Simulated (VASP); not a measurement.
# Bi2S3 (Pn-3m) in VASP: single point with PBE

Aim: the single point of Bi2S3 with PBE.

All numbers are computed with VASP 6.6.1; they aren't measurements. Logs are shortened: lines on timing, memory, paths and dates and some standing lists are left out, and cuts for length are marked.

**1. The cell of the first run**

Symmetry: Pn-3m, No. 224, cubic system. The conventional cell has a = 6.686 Å, b = 6.686 Å, c = 6.686 Å, α = 90.00°, β = 90.00°, γ = 90.00°. Bi (site symmetry -3m) has 6 S at 2.90 Å within 3.8 Å. S (site symmetry -42m) has 4 Bi at 2.90 Å and 4 S at 3.34 Å within 3.8 Å.

The cell was generated, and may not be a known phase.

**2. Single point, PBE**

INCAR reads:

```
PREC = Accurate
ENCUT = 500
EDIFF = 1E-6
ISMEAR = 0
SIGMA = 0.15
LREAL = False
LASPH = True
NELM = 120
ALGO = Normal
ISIF = 2
LWAVE = False
LCHARG = False
GGA = PE
NBANDS = 59
GGA_COMPAT = False
```

KPOINTS reads:

```
regular mesh
0
Gamma
  2 2 2
```

POSCAR reads:

```
Bi2S3
1.0
    6.6863981922      0.0000000000      0.0000000000
    0.0000000000      6.6863981922      0.0000000000
    0.0000000000      0.0000000000      6.6863981922
Bi S
4 6
Direct
    0.2500000000      0.2500000000      0.2500000000
    0.2500000000      0.7500000000      0.7500000000
    0.7500000000      0.7500000000      0.2500000000
    0.7500000000      0.2500000000      0.7500000000
    0.0000000000      0.5000000000      0.5000000000
    0.0000000000      0.5000000000      0.0000000000
    0.5000000000      0.0000000000      0.5000000000
    0.0000000000      0.0000000000      0.5000000000
    0.5000000000      0.0000000000      0.0000000000
    0.5000000000      0.5000000000      0.0000000000
```

Potentials or basis: VASP PAW PBE potentials, release 64 (Bi_d, S).

Run with:

```sh
$ cat potpaw_PBE.64/Bi_d/POTCAR potpaw_PBE.64/S/POTCAR > POTCAR
$ mpirun -np 1 vasp_std > vasp.out
```

OUTCAR:

```text
PREC = Accurate
   ENCUT = 500
   EDIFF = 1E-6
   ISMEAR = 0
   LREAL = False
   LASPH = True
   NELM = 120
   ISIF = 2
   GGA = PE

 ion  position               nearest neighbor table
   1  0.250  0.250  0.250-   5 2.90   6 2.90   7 2.90   8 2.90   9 2.90  10 2.90
   2  0.250  0.750  0.750-   5 2.90   6 2.90   7 2.90   8 2.90   9 2.90  10 2.90
   3  0.750  0.750  0.250-   5 2.90   6 2.90   7 2.90   8 2.90   9 2.90  10 2.90
   4  0.750  0.250  0.750-   5 2.90   6 2.90   7 2.90   8 2.90   9 2.90  10 2.90
   5  0.000  0.500  0.500-   1 2.90   2 2.90   3 2.90   4 2.90
   6  0.000  0.500  0.000-   1 2.90   2 2.90   3 2.90   4 2.90
   7  0.500  0.000  0.500-   1 2.90   2 2.90   3 2.90   4 2.90
   8  0.000  0.000  0.500-   1 2.90   2 2.90   3 2.90   4 2.90
   9  0.500  0.000  0.000-   1 2.90   2 2.90   3 2.90   4 2.90
  10  0.500  0.500  0.000-   1 2.90   2 2.90   3 2.90   4 2.90

  LATTYP: Found a simple cubic cell.
 ALAT       =     6.6863981922

  Lattice vectors:

 A1 = (   6.6863981922,   0.0000000000,   0.0000000000)
 A2 = (   0.0000000000,   6.6863981922,   0.0000000000)
 A3 = (   0.0000000000,   0.0000000000,   6.6863981922)

Analysis of symmetry for initial positions (statically):
=====================================================================
 Subroutine PRICEL returns:
 Original cell was already a primitive cell.

 Routine SETGRP: Setting up the symmetry group for a
 simple cubic supercell.

 Subroutine GETGRP returns: Found 48 space group operations
 (whereof 24 operations were pure point group operations)
 out of a pool of 48 trial point group operations.

The static configuration has the point symmetry T_d .
 The point group associated with its full space group is O_h .

Analysis of symmetry for dynamics (positions and initial velocities):
=====================================================================
 Subroutine PRICEL returns:
 Original cell was already a primitive cell.

 Routine SETGRP: Setting up the symmetry group for a
 simple cubic supercell.

 Subroutine GETGRP returns: Found 48 space group operations
 (whereof 24 operations were pure point group operations)
 out of a pool of 48 trial point group operations.

The dynamic configuration has the point symmetry T_d .
 The point group associated with its full space group is O_h .

 Subroutine INISYM returns: Found 48 space group operations
 (whereof 24 operations are pure point group operations),
 and found     1 'primitive' translations

----------------------------------------------------------------------------------------

                                     Primitive cell

  volume of cell :     298.9350

  direct lattice vectors                    reciprocal lattice vectors
     6.686398192  0.000000000  0.000000000     0.149557351  0.000000000  0.000000000
     0.000000000  6.686398192  0.000000000     0.000000000  0.149557351  0.000000000
     0.000000000  0.000000000  6.686398192     0.000000000  0.000000000  0.149557351

  length of vectors
     6.686398192  6.686398192  6.686398192     0.149557351  0.149557351  0.149557351

  position of ions in fractional coordinates (direct lattice)
     0.250000000  0.250000000  0.250000000
     0.250000000  0.750000000  0.750000000
     0.750000000  0.750000000  0.250000000
     0.750000000  0.250000000  0.750000000
     0.000000000  0.500000000  0.500000000
     0.000000000  0.500000000  0.000000000
     0.500000000  0.000000000  0.500000000
     0.000000000  0.000000000  0.500000000
     0.500000000  0.000000000  0.000000000
     0.500000000  0.500000000  0.000000000

  ion indices of the primitive-cell ions
   primitive index   ion index
                 1           1
                 2           2
                 3           3
                 4           4
                 5           5
                 6           6
                 7           7
                 8           8
                 9           9
                10          10

----------------------------------------------------------------------------------------

 KPOINTS: regular mesh

Automatic generation of k-mesh.
 Grid dimensions read from file:
 generate k-points for:    2    2    2

 Generating k-lattice:

  Cartesian coordinates                     Fractional coordinates (reciprocal lattice)
     0.074778675  0.000000000  0.000000000     0.500000000  0.000000000  0.000000000
     0.000000000  0.074778675  0.000000000     0.000000000  0.500000000  0.000000000
     0.000000000  0.000000000  0.074778675     0.000000000  0.000000000  0.500000000

  Length of vectors
     0.074778675  0.074778675  0.074778675

  Shift w.r.t. Gamma in fractional coordinates (k-lattice)
     0.000000000  0.000000000  0.000000000

 Subroutine IBZKPT returns following result:
 ===========================================

 Found      4 irreducible k-points:

 Following reciprocal coordinates:
            Coordinates               Weight
  0.000000  0.000000  0.000000      1.000000
  0.500000  0.000000  0.000000      3.000000
  0.500000  0.500000  0.000000      3.000000
  0.500000  0.500000  0.500000      1.000000
   k-points           NKPTS =      4   k-points in BZ     NKDIM =      4   number of bands    NBANDS=     59
   number of dos      NEDOS =    301   number of ions     NIONS =     10
   total plane-waves  NPLWV = 125000
   dimension x,y,z NGX =    50 NGY =   50 NGZ =   50
   dimension x,y,z NGXF=   100 NGYF=  100 NGZF=  100
   ions per type =               4   6
   NGX,Y,Z   is equivalent  to a cutoff of  12.43, 12.43, 12.43 a.u.
   NGXF,Y,Z  is equivalent  to a cutoff of  24.86, 24.86, 24.86 a.u.
 SYSTEM =  unknown system
   PREC   = accura    normal or accurate (medium, high low for compatibility)
   ISTART =      0    job   : 0-new  1-cont  2-samecut
   ICHARG =      2    charge: 1-file 2-atom 10-const
   ISPIN  =      1    spin polarized calculation?
   LNONCOLLINEAR =      F non collinear calculations
   LSORBIT =      F    spin-orbit coupling
   LASPH  =      T    aspherical Exc in radial PAW
   ENCUT  =  500.0 eV  36.75 Ry    6.06 a.u.  12.19 12.19 12.19*2*pi/ulx,y,z
   NELM   =    120;   NELMIN=  2; NELMDL= -5     # of ELM steps
   EDIFF  = 0.1E-05   stopping-criterion for ELM
   LREAL  =      F    real-space projection
   EDIFFG = 0.1E-04   stopping-criterion for IOM
   NSW    =      0    number of steps for IOM
   IBRION =     -1    ionic relax: 0-MD 1-quasi-New 2-CG
   NFREE  =      0    steps in history (QN), initial steepest desc. (CG)
   ISIF   =      2    stress and relaxation
   ISYM   =      2    0-nonsym 1-usesym 2-fastsym
   POTIM  = 0.5000    time-step for ionic-motion
   TEBEG  =    0.0;   TEEND  =   0.0 temperature during run
   PSTRESS=    0.0 pullay stress
   NELECT =      96.0000    total number of electrons
   NUPDOWN=      -1.0000    fix difference up-down
   EMIN   =  10.00;   EMAX   =-10.00  energy-range for DOS
   EFERMI =   0.00;   METHOD = LEGACY
   ISMEAR =     0;   SIGMA  =   0.15  broadening in eV -4-tet -1-fermi 0-gaus
   EFERMI_NEDOS =   21; number of points for ismear=-14 and -15
   IALGO  =     38    algorithm
   IMIX   =      4    mixing-type and parameters
     AMIX     =   0.40;   BMIX     =  1.00
     AMIX_MAG =   1.60;   BMIX_MAG =  1.00
  volume/ion in A,a.u.               =      29.89       201.73
  Fermi-wavevector in a.u.,A,eV,Ry     =   1.121088  2.118549 17.100321  1.256838
  Thomas-Fermi vector in A             =   2.257739
   LORBIT       =      0    0 simple, 1 ext, 2 COOP (PROOUT), +10 PAW based schemes
   GGA     = PE    functional components
   LHFCALC =     F    Hartree Fock is set to
   AEXX    =    0.0000 exact exchange contribution
   IVDW    =     0    specifies the selected vdW correction
   LEPSILON=     F    determine dielectric tensor
   LRPA    =     F    only Hartree local field effects (RPA)
 non-spin polarized calculation
 Gauss-broadening in eV      SIGMA  =   0.15
  energy-cutoff  :      500.00
  volume of cell :      298.93
 maximum number of plane-waves:      7660
 NGX is ok and might be reduce to    50
   NGX = 25   NGY = 25   NGZ = 25

 number of electron      96.0000048 magnetization

 Free energy of the ion-electron system (eV)
  ---------------------------------------------------
  ext. energy  EPLUGINS =         0.00000000
  ---------------------------------------------------
  free energy    TOTEN  =       -40.14526521 eV

  energy without entropy =      -40.09673660  energy(sigma->0) =      -40.12100091

 E-fermi :   4.2111     XC(G=0):  -8.7188

 val. band max:        4.1641912040   @ k =   0.0000   0.0000   0.0000
 cond. band min:       4.4010490698   @ k =   0.5000   0.5000   0.5000
 fundamental gap:      0.2368578658
 Fermi energy:         4.2110611681

 k-point     1 :       0.0000    0.0000    0.0000
  band No.  band energies     occupation
      1     -18.9748      2.00000
      2     -18.9659      2.00000
      3     -18.9659      2.00000
      4     -18.9659      2.00000
      5     -18.9448      2.00000
      6     -18.9448      2.00000
[... 51 lines left out ...]
     58       7.8205      0.00000
     59       8.7804      0.00000

 k-point     2 :       0.5000    0.0000    0.0000
  band No.  band energies     occupation
      1     -18.9703      2.00000
      2     -18.9703      2.00000
      3     -18.9657      2.00000
      4     -18.9657      2.00000
      5     -18.9424      2.00000
      6     -18.9424      2.00000
[... 51 lines left out ...]
     58       7.4997      0.00000
     59       8.0763      0.00000

 k-point     3 :       0.5000    0.5000    0.0000
  band No.  band energies     occupation
      1     -18.9683      2.00000
      2     -18.9683      2.00000
      3     -18.9677      2.00000
      4     -18.9677      2.00000
      5     -18.9420      2.00000
      6     -18.9420      2.00000
[... 51 lines left out ...]
     58       7.6070      0.00000
     59       8.0789      0.00000

 k-point     4 :       0.5000    0.5000    0.5000
  band No.  band energies     occupation
      1     -18.9684      2.00000
      2     -18.9684      2.00000
      3     -18.9684      2.00000
      4     -18.9671      2.00000
      5     -18.9422      2.00000
      6     -18.9422      2.00000
[... 51 lines left out ...]
     58       8.5190      0.00000
     59       8.5190      0.00000

------------------------ aborting loop because EDIFF is reached ----------------------------------------

  FORCE on cell =-STRESS in cart. coord.  units (eV):
  Direction    XX          YY          ZZ          XY          YZ          ZX
  --------------------------------------------------------------------------------------
  -------------------------------------------------------------------------------------
  Total       -0.2410288     -0.2410288     -0.2410288      0.0000000      0.0000000      0.0000000
  in kB       -1.2918224     -1.2918224     -1.2918224      0.0000000      0.0000000      0.0000000
  external PRESSURE =      -1.2918224 kB  Pullay stress =       0.0000000 kB

 VOLUME and BASIS-vectors are now :
 -----------------------------------------------------------------------------
  energy-cutoff  :      500.00
  volume of cell :      298.93
      direct lattice vectors                 reciprocal lattice vectors
     6.686398192  0.000000000  0.000000000     0.149557351  0.000000000  0.000000000
     0.000000000  6.686398192  0.000000000     0.000000000  0.149557351  0.000000000
     0.000000000  0.000000000  6.686398192     0.000000000  0.000000000  0.149557351

 POSITION                                       TOTAL-FORCE (eV/Angst)
 -----------------------------------------------------------------------------------
      1.67160      1.67160      1.67160         0.000000     -0.000000      0.000000
      1.67160      5.01480      5.01480        -0.000000      0.000000      0.000000
      5.01480      5.01480      1.67160         0.000000     -0.000000     -0.000000
      5.01480      1.67160      5.01480        -0.000000      0.000000     -0.000000
      0.00000      3.34320      3.34320        -0.000000     -0.000000     -0.000000
      0.00000      3.34320      0.00000        -0.000000     -0.000000     -0.000000
      3.34320      0.00000      3.34320         0.000000     -0.000000     -0.000000
      0.00000      0.00000      3.34320        -0.000000     -0.000000     -0.000000
      3.34320      0.00000      0.00000        -0.000000     -0.000000     -0.000000
      3.34320      3.34320      0.00000        -0.000000     -0.000000     -0.000000
 -----------------------------------------------------------------------------------
    total drift:                                0.000000      0.000000     -0.000000

  FREE ENERGIE OF THE ION-ELECTRON SYSTEM (eV)
  ---------------------------------------------------
  free  energy   TOTEN  =       -40.1452652082 eV

  energy  without entropy=      -40.0967366022  energy(sigma->0) =      -40.12100091
```

It took 96 s on 1 thread of Intel Xeon (Emerald Rapids), shared host; peak memory 0.35 GiB.

Results:

| Quantity | Value |
| --- | --- |
| Free energy | -40.1453 eV |
| Pressure | -0.1 GPa |
| Band gap on the k mesh | zero (filled and empty bands touch) |

Levels at points of the mesh, in eV from the Fermi level:
| k point | band 45 | band 46 | band 47 | band 48 | band 49 | band 50 | band 51 | band 52 |
| --- | --- | --- | --- | --- | --- | --- | --- | --- |
| (0.00, 0.00, 0.00) | -1.22 | -1.16 | -0.05 | -0.05 | -0.05 | 1.38 | 1.38 | 1.38 |
| (0.50, 0.00, 0.00) | -0.51 | -0.51 | -0.21 | -0.21 | 0.26 | 0.26 | 2.00 | 2.00 |
| (0.50, 0.50, 0.00) | -0.67 | -0.67 | -0.65 | -0.65 | 0.70 | 0.70 | 1.61 | 1.61 |
| (0.50, 0.50, 0.50) | -0.78 | -0.78 | -0.78 | -0.25 | 0.19 | 0.19 | 0.19 | 2.60 |

Caveat: the k points lie up to 0.47 Å⁻¹ apart; spin-orbit coupling is left out, which moves the levels of the heavy elements.

The gap in the log of VASP goes by the Fermi energy; the results here count the filled bands.